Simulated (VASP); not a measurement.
# BeTe (F-43m) in VASP: single point with HSE06

Aim: the single point of BeTe with HSE06.

Program: VASP 6.6.1. These are calculated values, not measurements. Logs are shortened: lines on timing, memory, paths and dates and some standing lists are left out, and cuts for length are marked.

## Step 1: The cell of the first run

Symmetry: F-43m, No. 216, cubic system. The conventional cell has a = 5.686 Å, b = 5.686 Å, c = 5.686 Å, α = 90.00°, β = 90.00°, γ = 90.00°. Be (site symmetry -43m) has 4 Te at 2.46 Å within 3.3 Å. Te (site symmetry -43m) has 4 Be at 2.46 Å within 3.3 Å.

## Step 2: Single point, HSE06 (strain +0.5%)

The input, POSCAR:

```
BeTe
1.0
    0.0000000000      2.8427667455      2.8427667455
    2.8427667455      0.0000000000      2.8427667455
    2.8427667455      2.8427667455      0.0000000000
Be Te
1 1
Direct
    0.0000000000      0.0000000000      0.0000000000
    0.2500000000      0.2500000000      0.2500000000
```

The input, INCAR.step1:

```
SYSTEM = BeTe
ALGO     = Normal         ! electronic algorithm
EDIFF    = 1E-5           ! SCF threshold, eV
ENCUT    = 520            ! plane-wave cutoff, eV
GGA      = PE             ! functional
ISIF     = 2              ! what is computed and relaxed
ISMEAR   = 0              ! smearing method
LASPH    = .TRUE.         ! aspherical terms in the spheres
LCHARG   = .FALSE.        ! write CHGCAR
LREAL    = .FALSE.        ! projectors in reciprocal space
LWAVE    = .TRUE.         ! write WAVECAR
NBANDS   = 11             ! bands
NELM     = 100            ! most SCF steps
PREC     = Accurate       ! precision mode
SIGMA    = 0.01           ! smearing width, eV
```

The input, INCAR.step2:

```
SYSTEM = BeTe
ALGO     = Normal         ! electronic algorithm
EDIFF    = 1E-6           ! SCF threshold, eV
ENCUT    = 520            ! plane-wave cutoff, eV
GGA      = PE             ! functional
HFSCREEN = 0.2079         ! screening, 1/A
ISIF     = 2              ! what is computed and relaxed
ISMEAR   = 0              ! smearing method
ISTART   = 1            
LASPH    = .TRUE.         ! aspherical terms in the spheres
LCHARG   = .FALSE.        ! write CHGCAR
LHFCALC  = .TRUE.         ! exact exchange
LREAL    = .FALSE.        ! projectors in reciprocal space
LWAVE    = .FALSE.        ! write WAVECAR
NBANDS   = 11             ! bands
NELM     = 100            ! most SCF steps
PREC     = Accurate       ! precision mode
PRECFOCK = Normal       
SIGMA    = 0.01           ! smearing width, eV
```

The input, KPOINTS:

```
k-points
0
G
  6 6 6
  0 0 0
```

Potentials or basis: VASP PAW PBE potentials, release 64 (Be, Te).

The run is started by

```sh
$ cat potpaw_PBE.64/Be/POTCAR potpaw_PBE.64/Te/POTCAR > POTCAR
$ cp INCAR.step1 INCAR
$ mpirun -np 1 vasp_std > vasp.out
$ cp INCAR.step2 INCAR
$ mpirun -np 1 vasp_std > vasp.out
```

OUTCAR:

```text
SYSTEM = BeTe
   EDIFF = 1E-6
   ENCUT = 520
   GGA = PE
   HFSCREEN = 0.2079
   ISIF = 2
   ISMEAR = 0
   ISTART = 1
   LASPH = .TRUE.
   LHFCALC = .TRUE.
   LREAL = .FALSE.
   NELM = 100
   PREC = Accurate
   PRECFOCK = Normal

 ion  position               nearest neighbor table
   1  0.000  0.000  0.000-   2 2.46   2 2.46   2 2.46   2 2.46
   2  0.250  0.250  0.250-   1 2.46   1 2.46   1 2.46   1 2.46

  LATTYP: Found a face centered cubic cell.
 ALAT       =     5.6855334910

  Lattice vectors:

 A1 = (   0.0000000000,   2.8427667455,   2.8427667455)
 A2 = (   2.8427667455,   0.0000000000,   2.8427667455)
 A3 = (   2.8427667455,   2.8427667455,   0.0000000000)

Analysis of symmetry for initial positions (statically):
=====================================================================
 Subroutine PRICEL returns:
 Original cell was already a primitive cell.

 Routine SETGRP: Setting up the symmetry group for a
 face centered cubic supercell.

 Subroutine GETGRP returns: Found 24 space group operations
 (whereof 24 operations were pure point group operations)
 out of a pool of 48 trial point group operations.

The static configuration has the point symmetry T_d .

Analysis of symmetry for dynamics (positions and initial velocities):
=====================================================================
 Subroutine PRICEL returns:
 Original cell was already a primitive cell.

 Routine SETGRP: Setting up the symmetry group for a
 face centered cubic supercell.

 Subroutine GETGRP returns: Found 24 space group operations
 (whereof 24 operations were pure point group operations)
 out of a pool of 48 trial point group operations.

The dynamic configuration has the point symmetry T_d .

 Subroutine INISYM returns: Found 24 space group operations
 (whereof 24 operations are pure point group operations),
 and found     1 'primitive' translations

----------------------------------------------------------------------------------------

                                     Primitive cell

  volume of cell :      45.9466

  direct lattice vectors                    reciprocal lattice vectors
     0.000000000  2.842766746  2.842766746    -0.175884990  0.175884990  0.175884990
     2.842766746  0.000000000  2.842766746     0.175884990 -0.175884990  0.175884990
     2.842766746  2.842766746  0.000000000     0.175884990  0.175884990 -0.175884990

  length of vectors
     4.020279286  4.020279286  4.020279286     0.304641739  0.304641739  0.304641739

  position of ions in fractional coordinates (direct lattice)
     0.000000000  0.000000000  0.000000000
     0.250000000  0.250000000  0.250000000

  ion indices of the primitive-cell ions
   primitive index   ion index
                 1           1
                 2           2

----------------------------------------------------------------------------------------

 KPOINTS: k-points

Automatic generation of k-mesh.
 Grid dimensions read from file:
 generate k-points for:    6    6    6

 Generating k-lattice:

  Cartesian coordinates                     Fractional coordinates (reciprocal lattice)
    -0.029314165  0.029314165  0.029314165     0.166666667  0.000000000  0.000000000
     0.029314165 -0.029314165  0.029314165     0.000000000  0.166666667  0.000000000
     0.029314165  0.029314165 -0.029314165     0.000000000  0.000000000  0.166666667

  Length of vectors
     0.050773623  0.050773623  0.050773623

  Shift w.r.t. Gamma in fractional coordinates (k-lattice)
     0.000000000  0.000000000  0.000000000

 Subroutine IBZKPT returns following result:
 ===========================================

 Found     16 irreducible k-points:

 Following reciprocal coordinates:
            Coordinates               Weight
  0.000000  0.000000  0.000000      1.000000
  0.166667  0.000000  0.000000      8.000000
  0.333333  0.000000  0.000000      8.000000
  0.500000  0.000000  0.000000      4.000000
  0.166667  0.166667  0.000000      6.000000
  0.333333  0.166667  0.000000     24.000000
[... 8 lines left out ...]
 -0.333333  0.333333  0.166667     24.000000
 -0.333333  0.500000  0.166667     12.000000
   k-points           NKPTS =     16   k-points in BZ     NKDIM =    216   number of bands    NBANDS=     11
   number of dos      NEDOS =    301   number of ions     NIONS =      2
   total plane-waves  NPLWV =  27000
   dimension x,y,z NGX =    30 NGY =   30 NGZ =   30
   dimension x,y,z NGXF=    60 NGYF=   60 NGZF=   60
   ions per type =               1   1
   NGX,Y,Z   is equivalent  to a cutoff of  12.41, 12.41, 12.41 a.u.
   NGXF,Y,Z  is equivalent  to a cutoff of  24.81, 24.81, 24.81 a.u.
 SYSTEM =  BeTe
   PREC   = accura    normal or accurate (medium, high low for compatibility)
   ISTART =      1    job   : 0-new  1-cont  2-samecut
   ICHARG =      0    charge: 1-file 2-atom 10-const
   ISPIN  =      1    spin polarized calculation?
   LNONCOLLINEAR =      F non collinear calculations
   LSORBIT =      F    spin-orbit coupling
   LASPH  =      T    aspherical Exc in radial PAW
   ENCUT  =  520.0 eV  38.22 Ry    6.18 a.u.   7.48  7.48  7.48*2*pi/ulx,y,z
   NELM   =    100;   NELMIN=  2; NELMDL=  0     # of ELM steps
   EDIFF  = 0.1E-05   stopping-criterion for ELM
   LREAL  =      F    real-space projection
   EDIFFG = 0.1E-04   stopping-criterion for IOM
   NSW    =      0    number of steps for IOM
   IBRION =     -1    ionic relax: 0-MD 1-quasi-New 2-CG
   NFREE  =      0    steps in history (QN), initial steepest desc. (CG)
   ISIF   =      2    stress and relaxation
   ISYM   =      3    0-nonsym 1-usesym 2-fastsym
   POTIM  = 0.5000    time-step for ionic-motion
   TEBEG  =    0.0;   TEEND  =   0.0 temperature during run
   PSTRESS=    0.0 pullay stress
   NELECT =       8.0000    total number of electrons
   NUPDOWN=      -1.0000    fix difference up-down
   EMIN   =  10.00;   EMAX   =-10.00  energy-range for DOS
   EFERMI =   0.00;   METHOD = LEGACY
   ISMEAR =     0;   SIGMA  =   0.01  broadening in eV -4-tet -1-fermi 0-gaus
   EFERMI_NEDOS =   21; number of points for ismear=-14 and -15
   IALGO  =     38    algorithm
   IMIX   =      1    mixing-type and parameters
     AMIX     =   0.40;   BMIX     =  1.00
     AMIX_MAG =   1.60;   BMIX_MAG =  1.00
  volume/ion in A,a.u.               =      22.97       155.03
  Fermi-wavevector in a.u.,A,eV,Ry     =   0.914156  1.727504 11.370130  0.835681
  Thomas-Fermi vector in A             =   2.038750
   LORBIT       =      0    0 simple, 1 ext, 2 COOP (PROOUT), +10 PAW based schemes
   GGA     = PE    functional components
   LHFCALC =     T    Hartree Fock is set to
   PRECFOCK=normal    Normal, Fast or Accurate (Low or Medium for compatibility)
   ENCUT4O =  -1.0   cutoff for four orbital integrals eV
   NKREDX  =     1    reduce k-point grid by
   NKREDY  =     1    reduce k-point grid by
   NKREDZ  =     1    reduce k-point grid by
   AEXX    =    0.2500 exact exchange contribution
   HFSCREEN=    0.2079 screening length (either q_TF or 0.3 A-1)
   HFSCREENC=   0.2079 screening length for correlation (either q_TF or 0.3 A-1)
   ENCUTFOCK=  -1.0 apply spherical cutoff to Coloumb kernel
   IVDW    =     0    specifies the selected vdW correction
   LEPSILON=     F    determine dielectric tensor
   LRPA    =     F    only Hartree local field effects (RPA)
 non-spin polarized calculation
 Gauss-broadening in eV      SIGMA  =   0.01
  energy-cutoff  :      520.00
  volume of cell :       45.95
 maximum number of plane-waves:      1258
 NGX is ok and might be reduce to    30

 number of electron       8.0000001 magnetization

 Free energy of the ion-electron system (eV)
  ---------------------------------------------------
  ext. energy  EPLUGINS =         0.00000000
  ---------------------------------------------------
  free energy    TOTEN  =        -8.74505908 eV

  energy without entropy =       -8.74505908  energy(sigma->0) =       -8.74505908

 E-fermi :   4.3917     XC(G=0):  -7.4765

 val. band max:        4.3028886937   @ k =   0.0000   0.0000   0.0000
 cond. band min:       7.0126475226   @ k =   0.5000   0.5000   0.0000
 fundamental gap:      2.7097588288
 Fermi energy:         4.3916549199

 k-point     1 :       0.0000    0.0000    0.0000
  band No.  band energies     occupation
      1      -8.9467      2.00000
      2       4.3029      2.00000
      3       4.3029      2.00000
      4       4.3029      2.00000
      5       8.6828      0.00000
      6       8.7984      0.00000
      7       8.7984      0.00000
      8       8.7984      0.00000
      9      13.6149      0.00000
     10      15.5286      0.00000
     11      15.5286      0.00000

 k-point     2 :       0.1667    0.0000    0.0000
  band No.  band energies     occupation
      1      -8.6694      2.00000
      2       2.2242      2.00000
      3       3.9236      2.00000
      4       3.9236      2.00000
      5       8.5065      0.00000
      6       9.3527      0.00000
      7       9.3527      0.00000
      8      10.8454      0.00000
      9      14.2640      0.00000
     10      14.3579      0.00000
     11      14.3579      0.00000

 k-point     3 :       0.3333    0.0000    0.0000
  band No.  band energies     occupation
      1      -7.9763      2.00000
      2      -0.4288      2.00000
      3       3.3577      2.00000
      4       3.3577      2.00000
      5       8.1813      0.00000
      6       9.8244      0.00000
      7       9.8244      0.00000
      8      13.0887      0.00000
      9      14.5727      0.00000
     10      14.9196      0.00000
     11      14.9196      0.00000

 k-point     4 :       0.5000    0.0000    0.0000
  band No.  band energies     occupation
      1      -7.5068      2.00000
      2      -1.6054      2.00000
      3       3.1302      2.00000
      4       3.1302      2.00000
      5       8.0542      0.00000
      6       9.7897      0.00000
      7       9.7897      0.00000
      8      13.1467      0.00000
      9      16.2801      0.00000
     10      16.9330      0.00000
     11      16.9330      0.00000
[... 127 lines left out ...]
 k-point    14 :       0.5000    0.3333    0.1667
  band No.  band energies     occupation
      1      -7.4518      2.00000
      2      -0.3902      2.00000
      3       1.1218      2.00000
      4       2.2598      2.00000
      5       9.0789      0.00000
      6      10.1147      0.00000
      7      10.3996      0.00000
      8      13.0458      0.00000
      9      15.4129      0.00000
     10      15.7560      0.00000
     11      18.0989      0.00000

 k-point    15 :      -0.3333    0.3333    0.1667
  band No.  band energies     occupation
      1      -7.1031      2.00000
      2      -0.8757      2.00000
      3       0.6488      2.00000
      4       1.8194      2.00000
      5       9.6357      0.00000
      6       9.8284      0.00000
      7      12.2142      0.00000
      8      12.4617      0.00000
      9      13.9680      0.00000
     10      17.3071      0.00000
     11      18.0220      0.00000

 k-point    16 :      -0.3333    0.5000    0.1667
  band No.  band energies     occupation
      1      -6.9516      2.00000
      2      -0.8383      2.00000
      3       0.7674      2.00000
      4       1.1108      2.00000
      5       8.7998      0.00000
      6       9.4096      0.00000
      7      12.6101      0.00000
      8      12.9319      0.00000
      9      16.3727      0.00000
     10      17.1577      0.00000
     11      18.2715      0.00000

------------------------ aborting loop because EDIFF is reached ----------------------------------------

  FORCE on cell =-STRESS in cart. coord.  units (eV):
  Direction    XX          YY          ZZ          XY          YZ          ZX
  --------------------------------------------------------------------------------------
  -------------------------------------------------------------------------------------
  Total       -0.5110798     -0.5110798     -0.5110798      0.0000000     -0.0000000      0.0000000
  in kB      -17.8215561    -17.8215561    -17.8215561      0.0000000     -0.0000000      0.0000000
  external PRESSURE =     -17.8215561 kB  Pullay stress =       0.0000000 kB

 VOLUME and BASIS-vectors are now :
 -----------------------------------------------------------------------------
  energy-cutoff  :      520.00
  volume of cell :       45.95
      direct lattice vectors                 reciprocal lattice vectors
     0.000000000  2.842766746  2.842766746    -0.175884990  0.175884990  0.175884990
     2.842766746  0.000000000  2.842766746     0.175884990 -0.175884990  0.175884990
     2.842766746  2.842766746  0.000000000     0.175884990  0.175884990 -0.175884990

 POSITION                                       TOTAL-FORCE (eV/Angst)
 -----------------------------------------------------------------------------------
      0.00000      0.00000      0.00000         0.000000      0.000000      0.000000
      1.42138      1.42138      1.42138        -0.000000     -0.000000     -0.000000
 -----------------------------------------------------------------------------------
    total drift:                               -0.000000     -0.000000     -0.000000

  FREE ENERGIE OF THE ION-ELECTRON SYSTEM (eV)
  ---------------------------------------------------
  free  energy   TOTEN  =        -8.7450590792 eV

  energy  without entropy=       -8.7450590792  energy(sigma->0) =       -8.74505908
```

Run time: 5.1 min. Hardware: 1 thread of Intel Xeon 6975P-C (Granite Rapids), shared host; peak memory 0.29 GiB.

Results:

* Free energy: -8.7451 eV
* Pressure: -1.8 GPa
* Band gap on the k mesh: 2.71 eV (least direct gap 4.38 eV)

Levels at points of the mesh, in eV from the valence-band top:
```
           k point  band 1  band 2  band 3  band 4  band 5  band 6  band 7  band 8
(0.00, 0.00, 0.00)  -13.25    0.00    0.00    0.00    4.38    4.50    4.50    4.50
(0.50, 0.00, 0.00)  -11.81   -5.91   -1.17   -1.17    3.75    5.49    5.49    8.84
(0.50, 0.50, 0.00)  -11.28   -5.49   -2.76   -2.76    2.71    3.42   10.89   10.89
```

Caveat: the cell differs from its parent crystal (strain +0.5%); the PAW data sets were made with another functional, which shifts forces and pressure a little; spin-orbit coupling is left out, which moves the levels of the heavy elements.
